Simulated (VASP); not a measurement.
# CoP3Os: relaxation of cell and atoms with PBE

CoP3Os:

```
CELL_PARAMETERS angstrom
4.59060 0.00000 0.00000
0.00000 3.51229 0.00000
-2.17481 0.00000 9.36049
ATOMIC_POSITIONS crystal
Co 0.21394 0.00000 0.32042
Co 0.46054 0.00000 0.74635
P 0.06111 0.00000 0.05161
P 0.58603 0.00000 0.51875
P 0.69469 0.00000 0.26430
P 0.99217 0.00000 0.80968
P 0.56823 0.00000 0.98991
P 0.11771 0.00000 0.53398
Os 0.40725 0.50000 0.12724
Os 0.89833 0.50000 0.63775
```

* Program: VASP 6.6.1
* Task: relaxation of cell and atoms
* Functional: PBE
* Potentials or basis: VASP PAW PBE potentials, release 64 (Co, P, Os)
* Cutoff: 600 eV
* k mesh: 4 × 6 × 2
* Occupations: gaussian, width 0.1 eV
* Spin: no spin polarisation
* Dipole correction: no
* Further INCAR settings: ALGO = Normal; EDIFF = 1e-06; IBRION = 2; EDIFFG = -0.04; NSW = 90; ISIF = 3

```json
{
  "Relaxed volume": "15.11 Å³/atom",
  "Relaxed cell": "a = 4.594 Å, b = 3.515 Å, c = 9.599 Å, α = 90.00°, β = 102.91°, γ = 90.00°",
  "Space group after relaxing (to 0.1 Å)": "Pm (No. 6)",
  "Energy gained by relaxing": "0.2 meV/atom",
  "Ionic steps": "9",
  "Pressure after relaxing": "0.0 GPa",
  "Largest force after relaxing": "0.033 eV/Å",
  "Band gap on the k mesh": "zero (bands 32 and 33 overlap by 0.59 eV)"
}
```

Forces in eV/Å, atoms in the order of the input:
```
Co  -0.032  0.000  0.007
Co   0.006  0.000 -0.015
P   -0.003  0.000  0.002
P    0.015  0.000 -0.018
P   -0.011  0.000  0.002
P    0.010  0.000  0.011
P    0.003  0.000  0.001
P    0.005  0.000  0.010
Os  -0.005  0.000  0.005
Os   0.013  0.000 -0.006
```

Step by step:
| step | energy change (eV) | largest force (eV/Å) | pressure (GPa) | volume (Å³) |
| --- | --- | --- | --- | --- |
| 1 | 0.0000 | 0.0822 | 0.21 | 150.92 |
| 2 | -0.0009 | 0.0713 | -0.36 | 151.35 |
| 3 | -0.0011 | 0.0626 | -0.24 | 151.23 |
| 4 | -0.0019 | 0.0423 | 0.00 | 150.98 |
| 5 | -0.0018 | 0.0549 | 0.16 | 150.87 |
| 6 | -0.0019 | 0.0447 | 0.12 | 150.93 |
| 7 | -0.0022 | 0.0402 | 0.01 | 151.06 |
| 8 | -0.0022 | 0.0426 | -0.01 | 151.07 |
| 9 | -0.0025 | 0.0326 | -0.02 | 151.10 |

Final structure:
```cif
data_structure
_symmetry_space_group_name_H-M 'P 1'
_symmetry_Int_Tables_number 1
_cell_length_a 4.5942
_cell_length_b 3.5153
_cell_length_c 9.5988
_cell_angle_alpha 90.000
_cell_angle_beta 102.913
_cell_angle_gamma 90.000
_cell_volume 151.10
loop_
_atom_site_label
_atom_site_type_symbol
_atom_site_fract_x
_atom_site_fract_y
_atom_site_fract_z
_atom_site_occupancy
Co1 Co 0.21346 0.00000 0.31946 1
Co2 Co 0.46319 0.00000 0.74731 1
P1 P 0.06006 0.00000 0.05114 1
P2 P 0.58538 0.00000 0.51849 1
P3 P 0.69371 0.00000 0.26479 1
P4 P 0.99313 0.00000 0.80940 1
P5 P 0.56842 0.00000 0.99039 1
P6 P 0.11958 0.00000 0.53454 1
Os1 Os 0.40550 0.50000 0.12738 1
Os2 Os 0.89758 0.50000 0.63709 1
```

Levels at points of the mesh, in eV from the Fermi level:
```csv
k point,band 28,band 29,band 30,band 31,band 32,band 33,band 34,band 35,band 36,band 37
"(0.00, 0.00, 0.00)",-0.96,-0.94,-0.68,-0.52,-0.37,-0.01,0.79,1.23,1.49,2.53
"(0.50, 0.00, 0.00)",-0.86,-0.77,-0.57,-0.24,0.09,0.54,1.24,1.76,2.02,2.29
"(0.00, 0.50, 0.00)",-0.82,-0.64,-0.38,-0.33,-0.24,-0.11,0.66,1.01,1.25,1.96
"(0.50, 0.50, 0.00)",-1.04,-0.72,-0.41,-0.25,-0.04,0.12,0.15,0.44,1.40,1.53
"(0.00, 0.00, 0.50)",-0.97,-0.86,-0.70,-0.56,-0.42,-0.37,0.25,1.37,1.95,2.55
"(0.50, 0.00, 0.50)",-0.98,-0.85,-0.59,-0.08,0.11,0.67,1.25,1.76,2.08,2.28
"(0.00, 0.50, 0.50)",-0.84,-0.78,-0.59,-0.34,-0.28,-0.14,1.01,1.03,1.05,1.83
"(0.50, 0.50, 0.50)",-1.11,-1.03,-0.47,-0.38,-0.05,0.19,0.34,0.93,1.21,1.23
```

Wall time 18 min on 1 thread of Intel(R) Xeon(R) Platinum 8488C (Sapphire Rapids), with other jobs on the host, peak memory 0.39 GiB.

Caveat: spin-orbit coupling is left out, which moves the levels of the heavy elements; the run has no spin polarisation. Spin polarisation is off, so any magnetic state and its effect on volume and gap are missing.
